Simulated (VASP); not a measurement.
Write the native input for VASP 6.6.1 that does the following.

```yaml
Task: single point
Functional: PBE
Potentials_or_basis: VASP PAW PBE potentials, release 64 (W_sv, C)
Cutoff: 520 eV
k_mesh: 3 × 3 × 3
Occupations: fermi-dirac, width 0.17 eV
Spin: no spin polarisation
Dipole_correction: no
Further_INCAR_settings: LREAL = Auto; ALGO = Normal; EDIFF = 1e-06; NBANDS = 86
```

The structure of WC lies in POSCAR:

```
WC
1.0
   -2.9879860000     -5.1753440000      0.0000000000
    4.4819800000     -2.5876720000      0.0000000000
    0.0000000000      0.0000000000      5.8470620000
W C
8 8
Direct
    0.7093137817      0.4619430808     -0.0332132616
    0.6660826418      0.4950369275      0.4742894808
    0.4426587059     -0.0393446610      0.0056951679
    0.4523951724     -0.0215640316      0.4839695560
    0.1762888235      0.4748456121      0.0067555295
    0.1647540111      0.4869014763      0.4993276965
   -0.0242352302     -0.0224040554     -0.0204889225
   -0.0441096883     -0.0012046308      0.4837985299
    0.4244643936      0.6371946473      0.2297906196
    0.4296765993      0.6661492607      0.7551997909
    0.2016956111      0.1466012035      0.2320994715
    0.1949805692      0.1553552696      0.7293577527
   -0.0629083108      0.6592690838      0.2513399037
   -0.0596647214      0.6104272326      0.7536605564
    0.6901084420      0.1249970690      0.1899928545
    0.6992399865      0.1349446651      0.7110579638
```

The input as run:

INCAR

```
SYSTEM = WC
PREC = Accurate
ENCUT = 520
EDIFF = 1E-6
ISMEAR = -1
SIGMA = 0.17
LREAL = Auto
LASPH = .True.
NELM = 60
ALGO = Normal
ISIF = 2
LWAVE = .False.
LCHARG = .True.
GGA = PE
LELF = .True.
LVHAR = .True.
NBANDS = 86
```

KPOINTS

```
regular mesh
0
Gamma
  3 3 3
  0 0 0
```

Potentials or basis: VASP PAW PBE potentials, release 64 (W_sv, C).

Command:

```sh
$ cat potpaw_PBE.64/W_sv/POTCAR potpaw_PBE.64/C/POTCAR > POTCAR
$ mpirun -np 1 vasp_std > vasp.out
```

Results of the run:

```
Pressure               : -14.1 GPa
Largest force          : 4.571 eV/Å
Band gap on the k mesh : zero (bands 72 and 73 overlap by 0.12 eV)
```

Caveat: the k points lie up to 0.40 Å⁻¹ apart; spin-orbit coupling is left out, which moves the levels of the heavy elements; forces of over 1 eV/Å act on the atoms, so gaps and moduli don't describe the material at rest.

Run time: 3.5 min on 1 thread of AMD EPYC 9R45 96-Core Processor (Zen 5) (shared host), peak memory 0.34 GiB.
